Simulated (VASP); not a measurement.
# Al2Cu (P4/mmm) in VASP: a series of runs, part 2 of 2

VASP 6.6.1. The steps go on from the part before.

### Step 3. Relaxation of cell and atoms, LDA

This run uses another cell than the first one, of 16.24 Å³/atom.

INCAR

```
SYSTEM = Al2Cu
  PREC = Accurate
  ENCUT = 600
  EDIFF = 1E-6
  ISMEAR = 0
  SIGMA = 0.1
  LREAL = .FALSE.
  LASPH = .TRUE.
  NELM = 80
  ALGO = Fast
  ISIF = 3
  LWAVE = .FALSE.
  LCHARG = .FALSE.
  GGA = CA
  IBRION = 2
  NSW = 100
  EDIFFG = -0.002
```

KPOINTS

```
Automatic mesh
0
G
  10 10 14
  0 0 0
```

POSCAR

```
Al2Cu
1.0
    4.1051820000      0.0000000000      0.0000000000
    0.0000000000      4.1051820000      0.0000000000
    0.0000000000      0.0000000000      2.8913130000
Al Cu
2 1
Direct
    0.5000000000      0.0000000000      0.5000000000
    0.0000000000      0.5000000000      0.5000000000
    0.0000000000      0.0000000000      0.0000000000
```

Potentials or basis: VASP PAW LDA potentials, release 64 (Al, Cu).

Command:

```
$ cat potpaw_LDA.64/Al/POTCAR potpaw_LDA.64/Cu/POTCAR > POTCAR
$ mpirun -np 1 vasp_std > vasp.out
```

OUTCAR:

```text
SYSTEM = Al2Cu
   PREC = Accurate
   ENCUT = 600
   EDIFF = 1E-6
   ISMEAR = 0
   LREAL = .FALSE.
   LASPH = .TRUE.
   NELM = 80
   ISIF = 3
   GGA = CA
   IBRION = 2
   NSW = 100
   EDIFFG = -0.002

 ion  position               nearest neighbor table
   1  0.500  0.000  0.500-   3 2.51   3 2.51   3 2.51   3 2.51   2 2.90   2 2.90   2 2.90   2 2.90

   2  0.000  0.500  0.500-   3 2.51   3 2.51   3 2.51   3 2.51   1 2.90   1 2.90   1 2.90   1 2.90

   3  0.000  0.000  0.000-   1 2.51   2 2.51   1 2.51   2 2.51   2 2.51   2 2.51   1 2.51   1 2.51

  LATTYP: Found a simple tetragonal cell.
 ALAT       =     4.1051820000
 C/A-ratio  =     0.7043081159

  Lattice vectors:

 A1 = (   4.1051820000,   0.0000000000,   0.0000000000)
 A2 = (   0.0000000000,   4.1051820000,   0.0000000000)
 A3 = (   0.0000000000,   0.0000000000,   2.8913130000)

Analysis of symmetry for initial positions (statically):
=====================================================================
 Subroutine PRICEL returns:
 Original cell was already a primitive cell.

 Routine SETGRP: Setting up the symmetry group for a
 simple tetragonal supercell.

 Subroutine GETGRP returns: Found 16 space group operations
 (whereof 16 operations were pure point group operations)
 out of a pool of 16 trial point group operations.

The static configuration has the point symmetry D_4h.

Analysis of symmetry for dynamics (positions and initial velocities):
[... 352 lines left out ...]

 Free energy of the ion-electron system (eV)
  ---------------------------------------------------
  ext. energy  EPLUGINS =         0.00000000
  ---------------------------------------------------
  free energy    TOTEN  =       -13.23083545 eV

  energy without entropy =      -13.22624332  energy(sigma->0) =      -13.22853939

 E-fermi :   7.4779     XC(G=0): -10.8034

 val. band max:        7.4592476849   @ k =   0.4000   0.4000   0.4286
 cond. band min:       7.4929350434   @ k =   0.2000   0.1000   0.5000
 fundamental gap:      0.0336873586
 Fermi energy:         7.4779048063

 k-point     1 :       0.0000    0.0000    0.0000
  band No.  band energies     occupation
      1      -3.3684      2.00000
      2       1.7812      2.00000
      3       2.2784      2.00000
      4       2.9869      2.00000
      5       3.2046      2.00000
      6       3.2046      2.00000
      7       4.9879      2.00000
      8       4.9879      2.00000
      9       7.4463      1.34513
     10       8.3353      0.00000
     11      13.7534      0.00000
     12      13.7534      0.00000
[... 331 lines left out ...]
 k-point    24 :       0.2000    0.0000    0.0714
  band No.  band energies     occupation
      1      -2.9295      2.00000
      2       1.5403      2.00000
      3       2.2563      2.00000
      4       2.9073      2.00000
      5       3.0566      2.00000
      6       3.1224      2.00000
      7       3.7025      2.00000
      8       5.5182      2.00000
      9       8.0748      0.00000
     10      10.5304      0.00000
     11      11.4089      0.00000
     12      11.8765      0.00000

 [... further k-points ...]

------------------------ aborting loop because EDIFF is reached ----------------------------------------

  FORCE on cell =-STRESS in cart. coord.  units (eV):
  Direction    XX          YY          ZZ          XY          YZ          ZX
  --------------------------------------------------------------------------------------
  -------------------------------------------------------------------------------------
  Total       -0.0019754     -0.0019754     -0.0058292      0.0000000     -0.0000000      0.0000000
  in kB       -0.0684610     -0.0684610     -0.2020178      0.0000000     -0.0000000      0.0000000
  external PRESSURE =      -0.1129799 kB  Pullay stress =       0.0000000 kB
[... 18 lines left out ...]
  FREE ENERGIE OF THE ION-ELECTRON SYSTEM (eV)
  ---------------------------------------------------
  free  energy   TOTEN  =       -13.2308354505 eV

  energy  without entropy=      -13.2262433231  energy(sigma->0) =      -13.22853939

 reached required accuracy - stopping structural energy minimisation
```

OSZICAR:

```text
N       E                     dE             d eps       ncg     rms          rms(c)
DAV:   1     0.741191894581E+02    0.74119E+02   -0.78187E+03  4032   0.169E+03
DAV:   2    -0.114744859948E+02   -0.85594E+02   -0.80336E+02  4068   0.266E+02
DAV:   3    -0.151895231926E+02   -0.37150E+01   -0.35187E+01  5368   0.721E+01
DAV:   4    -0.152761772026E+02   -0.86654E-01   -0.86447E-01  5180   0.835E+00
[... 231 lines left out ...]
RMM:   4    -0.132308356967E+02    0.91849E-07   -0.64352E-07  2034   0.929E-03
  33 F= -.13230836E+02 E0= -.13228539E+02  d E =-.921429E-06
       N       E                     dE             d eps       ncg     rms          rms(c)
DAV:   1    -0.132308364696E+02   -0.68104E-06   -0.11470E-05  3648   0.107E-01    0.845E-03
RMM:   2    -0.132308362278E+02    0.24182E-06   -0.11845E-05  3732   0.704E-02    0.598E-03
RMM:   3    -0.132308354505E+02    0.77725E-06   -0.31231E-06  2719   0.446E-02
  34 F= -.13230835E+02 E0= -.13228539E+02  d E =-.675249E-06
```

It took 8.1 min on 1 thread of Intel Xeon 6975P-C (Granite Rapids), shared host; peak memory 0.28 GiB.

Results:

```
Free energy                           : -13.2308 eV
Relaxed volume                        : 15.41 Å³/atom
Relaxed cell                          : a = 4.046 Å, b = 4.046 Å, c = 2.824 Å, α = 90.00°, β = 90.00°, γ = 90.00°
Space group after relaxing (to 0.1 Å) : P4/mmm (No. 123)
Energy gained by relaxing             : 13.4 meV/atom
Ionic steps                           : 34
Pressure after relaxing               : 0.0 GPa
Band gap on the k mesh                : zero (an odd number of electrons rules out a gap without spin polarisation)
```

Step by step:
```
step  energy change (eV)  largest force (eV/Å)  pressure (GPa)  volume (Å³)
   1              0.0000                0.0000           -4.78        48.73
   2             -0.0349                0.0000            2.18        45.38
   3             -0.0400                0.0000           -0.05        46.23
   4             -0.0400                0.0000            0.25        46.18
   5             -0.0402                0.0000           -0.15        46.33
   6             -0.0402                0.0000           -0.28        46.31
   7             -0.0402                0.0000           -0.24        46.28
   8             -0.0403                0.0000            0.03        46.27
   9             -0.0403                0.0000           -0.20        46.26
  10             -0.0403                0.0000            0.05        46.25
  11             -0.0403                0.0000           -0.09        46.26
  12             -0.0403                0.0000           -0.05        46.26
  13             -0.0403                0.0000            0.19        46.26
  14             -0.0403                0.0000           -0.12        46.26
  15             -0.0403                0.0000            0.10        46.20
  16             -0.0403                0.0000           -0.09        46.24
  17             -0.0403                0.0000            0.21        46.22
  18             -0.0403                0.0000           -0.13        46.23
  19             -0.0403                0.0000            0.11        46.23
  20             -0.0403                0.0000            0.04        46.23
  21             -0.0403                0.0000           -0.20        46.23
  22             -0.0403                0.0000            0.17        46.23
  23             -0.0403                0.0000           -0.05        46.23
  24             -0.0403                0.0000            0.17        46.22
  25             -0.0403                0.0000           -0.09        46.23
  26             -0.0403                0.0000            0.08        46.23
  27             -0.0403                0.0000           -0.18        46.23
  28             -0.0403                0.0000            0.16        46.23
  29             -0.0403                0.0000           -0.03        46.23
  30             -0.0403                0.0000            0.03        46.23
  31             -0.0403                0.0000           -0.14        46.24
  32             -0.0403                0.0000            0.14        46.23
  33             -0.0403                0.0000           -0.07        46.23
  34             -0.0403                0.0000           -0.01        46.23
```

Final structure:
```
Al Cu
1.0
     4.04586    0.00000    0.00000
     0.00000    4.04586    0.00000
     0.00000    0.00000    2.82427
Al Cu
2 1
Direct
  0.50000 0.00000 0.50000
  0.00000 0.50000 0.50000
  0.00000 0.00000 0.00000
```

Levels at points of the mesh, in eV from the Fermi level:
| k point | band 5 | band 6 | band 7 | band 8 | band 9 | band 10 | band 11 | band 12 |
| --- | --- | --- | --- | --- | --- | --- | --- | --- |
| (0.00, 0.00, 0.00) | -4.27 | -4.27 | -2.49 | -2.49 | -0.03 | 0.86 | 6.28 | 6.28 |
| (0.50, 0.00, 0.00) | -4.57 | -4.30 | -4.27 | -1.15 | 1.59 | 1.74 | 1.99 | 7.78 |
| (0.50, 0.50, 0.00) | -4.62 | -4.44 | -4.30 | -4.30 | -2.52 | 8.68 | 8.68 | 9.68 |
| (0.00, 0.00, 0.50) | -5.04 | -4.29 | -3.11 | 2.60 | 2.69 | 2.69 | 2.75 | 2.75 |
| (0.50, 0.00, 0.50) | -4.38 | -4.36 | -3.16 | -2.53 | -1.68 | 3.78 | 4.03 | 4.58 |
| (0.50, 0.50, 0.50) | -4.12 | -3.56 | -2.34 | -2.34 | -0.87 | -0.86 | 0.08 | 0.08 |

Caveat: the highest band is partly filled, so the run has too few bands.

The gap in the log of VASP goes by the Fermi energy; the results here count the filled bands.